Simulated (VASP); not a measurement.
# Fe (Im-3m) in VASP: single point with PBE

Aim: the single point of Fe with PBE.

Everything below comes from runs of VASP 6.6.1. Logs are shortened: lines on timing, memory, paths and dates and some standing lists are left out, and cuts for length are marked.

## (1) The cell of the first run

Symmetry: Im-3m, No. 229, cubic system. The conventional cell has a = 2.857 Å, b = 2.857 Å, c = 2.857 Å, α = 90.00°, β = 90.00°, γ = 90.00°. Fe (site symmetry m-3m) has 14 Fe at 2.47 to 2.86 Å within 3.3 Å.

## (2) Single point, PBE, non-collinear spin, typed start, spin-orbit coupling

Input file INCAR:

```
SYSTEM = Fe
PREC = Accurate
ENCUT = 600
EDIFF = 1E-6
ISMEAR = 0
SIGMA = 0.1
LREAL = .False.
LASPH = .True.
NELM = 200
ALGO = Normal
ISIF = 2
LWAVE = .False.
LCHARG = .True.
LNONCOLLINEAR = .True.
MAGMOM = 0 0 2.2
LORBIT = 11
LSORBIT = .True.
GGA_COMPAT = .False.
LORBMOM = .True.
LMAXMIX = 4
GGA = PE
LVHAR = .True.
NBANDS = 19
```

Input file KPOINTS:

```
Automatic mesh
0
Gamma
  5 5 5
  0 0 0
```

Input file POSCAR:

```
Fe
1.0
   -1.4285000000      1.4285000000      1.4285000000
    1.4285000000     -1.4285000000      1.4285000000
    1.4285000000      1.4285000000     -1.4285000000
Fe
1
Direct
    0.0000000000      0.0000000000      0.0000000000
```

Potentials or basis: VASP PAW PBE potentials, release 64 (Fe).

Command:

```sh
$ cat potpaw_PBE.64/Fe/POTCAR > POTCAR
$ mpirun -np 1 vasp_ncl > vasp.out
```

OUTCAR:

```text
SYSTEM = Fe
   PREC = Accurate
   ENCUT = 600
   EDIFF = 1E-6
   ISMEAR = 0
   LREAL = .False.
   LASPH = .True.
   NELM = 200
   ISIF = 2
   LNONCOLLINEAR = .True.
   LORBIT = 11
   LSORBIT = .True.
   GGA = PE

 ion  position               nearest neighbor table
   1  0.000  0.000  0.000-

  LATTYP: Found a body centered cubic cell.
 ALAT       =     2.8570000000

  Lattice vectors:

 A1 = (  -1.4285000000,   1.4285000000,   1.4285000000)
 A2 = (   1.4285000000,  -1.4285000000,   1.4285000000)
 A3 = (   1.4285000000,   1.4285000000,  -1.4285000000)

Analysis of symmetry for initial positions (statically):
=====================================================================
 Subroutine PRICEL returns:
 Original cell was already a primitive cell.

 Routine SETGRP: Setting up the symmetry group for a
 body centered cubic supercell.

 Subroutine GETGRP returns: Found 48 space group operations
 (whereof 48 operations were pure point group operations)
 out of a pool of 48 trial point group operations.

The static configuration has the point symmetry O_h .

Analysis of symmetry for dynamics (positions and initial velocities):
=====================================================================
 Subroutine PRICEL returns:
 Original cell was already a primitive cell.

 Routine SETGRP: Setting up the symmetry group for a
 body centered cubic supercell.

 Subroutine GETGRP returns: Found 48 space group operations
 (whereof 48 operations were pure point group operations)
 out of a pool of 48 trial point group operations.

The dynamic configuration has the point symmetry O_h .

Analysis of structural, dynamic, and magnetic symmetry:
=====================================================================
 Subroutine PRICEL returns:
 Original cell was already a primitive cell.

 Routine SETGRP: Setting up the symmetry group for a
 body centered cubic supercell.

 Subroutine GETGRP returns: Found  8 space group operations
 (whereof  8 operations were pure point group operations)
 out of a pool of 48 trial point group operations.

The overall configuration has the point symmetry C_4h.

 Subroutine INISYM returns: Found  8 space group operations
 (whereof  8 operations are pure point group operations),
 and found     1 'primitive' translations

----------------------------------------------------------------------------------------

                                     Primitive cell

  volume of cell :      11.6601

  direct lattice vectors                    reciprocal lattice vectors
    -1.428500000  1.428500000  1.428500000     0.000000000  0.350017501  0.350017501
     1.428500000 -1.428500000  1.428500000     0.350017501  0.000000000  0.350017501
     1.428500000  1.428500000 -1.428500000     0.350017501  0.350017501  0.000000000

  length of vectors
     2.474234579  2.474234579  2.474234579     0.494999497  0.494999497  0.494999497

  position of ions in fractional coordinates (direct lattice)
     0.000000000  0.000000000  0.000000000

  ion indices of the primitive-cell ions
   primitive index   ion index
                 1           1

----------------------------------------------------------------------------------------

 KPOINTS: Automatic mesh

Automatic generation of k-mesh.
 Grid dimensions read from file:
 generate k-points for:    5    5    5

 Generating k-lattice:

  Cartesian coordinates                     Fractional coordinates (reciprocal lattice)
     0.000000000  0.070003500  0.070003500     0.200000000  0.000000000  0.000000000
     0.070003500  0.000000000  0.070003500     0.000000000  0.200000000  0.000000000
     0.070003500  0.070003500  0.000000000     0.000000000  0.000000000  0.200000000

  Length of vectors
[... 45 lines left out ...]
   ISPIN  =      1    spin polarized calculation?
   LNONCOLLINEAR =      T non collinear calculations
   LSORBIT =      T    spin-orbit coupling
   LASPH  =      T    aspherical Exc in radial PAW
   ENCUT  =  600.0 eV  44.10 Ry    6.64 a.u.   4.94  4.94  4.94*2*pi/ulx,y,z
   NELM   =    200;   NELMIN=  2; NELMDL= -5     # of ELM steps
   EDIFF  = 0.1E-05   stopping-criterion for ELM
   LREAL  =      F    real-space projection
   EDIFFG = 0.1E-04   stopping-criterion for IOM
   NSW    =      0    number of steps for IOM
   IBRION =     -1    ionic relax: 0-MD 1-quasi-New 2-CG
   NFREE  =      0    steps in history (QN), initial steepest desc. (CG)
   ISIF   =      2    stress and relaxation
   ISYM   =      2    0-nonsym 1-usesym 2-fastsym
   POTIM  = 0.5000    time-step for ionic-motion
   TEBEG  =    0.0;   TEEND  =   0.0 temperature during run
   PSTRESS=    0.0 pullay stress
   NELECT =       8.0000    total number of electrons
   NUPDOWN=      -1.0000    fix difference up-down
   EMIN   =  10.00;   EMAX   =-10.00  energy-range for DOS
   EFERMI =   0.00;   METHOD = LEGACY
   ISMEAR =     0;   SIGMA  =   0.10  broadening in eV -4-tet -1-fermi 0-gaus
   EFERMI_NEDOS =   21; number of points for ismear=-14 and -15
   IALGO  =     38    algorithm
   IMIX   =      4    mixing-type and parameters
     AMIX     =   0.40;   BMIX     =  1.00
     AMIX_MAG =   1.60;   BMIX_MAG =  1.00
  volume/ion in A,a.u.               =      11.66        78.69
  Fermi-wavevector in a.u.,A,eV,Ry     =   1.443903  2.728580 28.366173  2.084855
  Thomas-Fermi vector in A             =   2.562258
   LORBIT       =     11    0 simple, 1 ext, 2 COOP (PROOUT), +10 PAW based schemes
   GGA     = PE    functional components
   LHFCALC =     F    Hartree Fock is set to
   AEXX    =    0.0000 exact exchange contribution
   IVDW    =     0    specifies the selected vdW correction
   LEPSILON=     F    determine dielectric tensor
   LRPA    =     F    only Hartree local field effects (RPA)
 Gauss-broadening in eV      SIGMA  =   0.10
  energy-cutoff  :      600.00
  volume of cell :       11.66
 maximum number of plane-waves:       798
   NGX =  9   NGY =  9   NGZ =  9

 number of electron       8.0000000 magnetization      -0.0000000     -0.0000000      2.0742294

 number of electron       8.0000000 magnetization       0.0000000      0.0000000      2.0740063

 number of electron       8.0000000 magnetization      -0.0000000      0.0000000      2.0740036

 Free energy of the ion-electron system (eV)
  ---------------------------------------------------
  ext. energy  EPLUGINS =         0.00000000
  ---------------------------------------------------
  free energy    TOTEN  =        -8.19502100 eV

  energy without entropy =       -8.18619452  energy(sigma->0) =       -8.19060776

 E-fermi :   5.4657     XC(G=0): -12.9847

 val. band max:        5.3979590727   @ k =  -0.4000   0.4000   0.4000
 cond. band min:       5.4789850849   @ k =  -0.2000   0.2000   0.4000
 fundamental gap:      0.0810260122
 Fermi energy:         5.4656907856

 k-point     1 :       0.0000    0.0000    0.0000
  band No.  band energies     occupation
      1      -2.7370      1.00000
      2      -2.5504      1.00000
      3       3.2727      1.00000
      4       3.2993      1.00000
      5       3.3310      1.00000
      6       4.3745      1.00000
[... 439 lines left out ...]
      6       5.0865      1.00000
[... 11 lines left out ...]
     18      22.1198      0.00000
     19      22.8670      0.00000

------------------------ aborting loop because EDIFF is reached ----------------------------------------

  FORCE on cell =-STRESS in cart. coord.  units (eV):
  Direction    XX          YY          ZZ          XY          YZ          ZX
  --------------------------------------------------------------------------------------
  -------------------------------------------------------------------------------------
  Total       -0.5006749     -0.5006749     -0.4981212      0.0000001      0.0000000      0.0000000
  in kB      -68.7963977    -68.7963977    -68.4454944      0.0000094      0.0000000      0.0000000
  external PRESSURE =     -68.6794299 kB  Pullay stress =       0.0000000 kB

 VOLUME and BASIS-vectors are now :
 -----------------------------------------------------------------------------
  energy-cutoff  :      600.00
  volume of cell :       11.66
      direct lattice vectors                 reciprocal lattice vectors
    -1.428500000  1.428500000  1.428500000     0.000000000  0.350017501  0.350017501
     1.428500000 -1.428500000  1.428500000     0.350017501  0.000000000  0.350017501
     1.428500000  1.428500000 -1.428500000     0.350017501  0.350017501  0.000000000

 POSITION                                       TOTAL-FORCE (eV/Angst)
 -----------------------------------------------------------------------------------
      0.00000      0.00000      0.00000         0.000000      0.000000      0.000000
 -----------------------------------------------------------------------------------
    total drift:                                0.000000     -0.000000      0.000000

  FREE ENERGIE OF THE ION-ELECTRON SYSTEM (eV)
  ---------------------------------------------------
  free  energy   TOTEN  =        -8.1950210030 eV

  energy  without entropy=       -8.1861945239  energy(sigma->0) =       -8.19060776

 orbital moment (x)

 # of ion     p       d       tot
 ----------------------------------------
  1         0.000  -0.000  -0.000
 ----------------------------------------
            0.000  -0.000  -0.000

 orbital moment (y)

 # of ion     p       d       tot
 ----------------------------------------
  1         0.000  -0.000  -0.000
 ----------------------------------------
            0.000  -0.000  -0.000

 orbital moment (z)

 # of ion     p       d       tot
 ----------------------------------------
  1         0.000   0.050   0.051
 ----------------------------------------
            0.000   0.050   0.051

 Spin-Orbit-Coupling matrix elements

 Ion:    1  E_soc:     -0.0131477
 l=   1
     0.0000000    -0.0003342    -0.0003099
    -0.0003342     0.0000000    -0.0003342
    -0.0003099    -0.0003342     0.0000000
 l=   2
     0.0000000    -0.0004709     0.0000000    -0.0004709    -0.0013358
    -0.0004709     0.0000000    -0.0010630    -0.0004765    -0.0003577
     0.0000000    -0.0010630     0.0000000    -0.0010630     0.0000000
    -0.0004709    -0.0004765    -0.0010630     0.0000000    -0.0003577
    -0.0013358    -0.0003577     0.0000000    -0.0003577     0.0000000
 l=   3
     0.0000000     0.0000000     0.0000000     0.0000000     0.0000000     0.0000000     0.0000000
     0.0000000     0.0000000     0.0000000     0.0000000     0.0000000     0.0000000     0.0000000
     0.0000000     0.0000000     0.0000000     0.0000000     0.0000000     0.0000000     0.0000000
     0.0000000     0.0000000     0.0000000     0.0000000     0.0000000     0.0000000     0.0000000
     0.0000000     0.0000000     0.0000000     0.0000000     0.0000000     0.0000000     0.0000000
     0.0000000     0.0000000     0.0000000     0.0000000     0.0000000     0.0000000     0.0000000
     0.0000000     0.0000000     0.0000000     0.0000000     0.0000000     0.0000000     0.0000000

 total charge

# of ion       s       p       d       tot
------------------------------------------
    1        0.476   0.535   6.198   7.209

 magnetization (x)

# of ion       s       p       d       tot
------------------------------------------
    1        0.000   0.000   0.000   0.000

 magnetization (y)

# of ion       s       p       d       tot
------------------------------------------
    1        0.000   0.000   0.000   0.000

 magnetization (z)

# of ion       s       p       d       tot
------------------------------------------
    1       -0.013  -0.050   2.136   2.074
```

Wall time 2.9 min (1 thread of Intel Xeon 8259CL, shared host); peak memory 0.16 GiB.

What came out:

| Item | Value |
| --- | --- |
| Free energy | -8.1950 eV |
| Pressure | -6.9 GPa |
| Net moment | 2.07 μB per cell |
| Valence electrons inside the program's atomic spheres | Fe 7.21 |

Moments on the atoms (μB; x, y, z):
```
Fe  0.00 0.00 2.07
```

Caveat: the k points lie up to 0.62 Å⁻¹ apart.
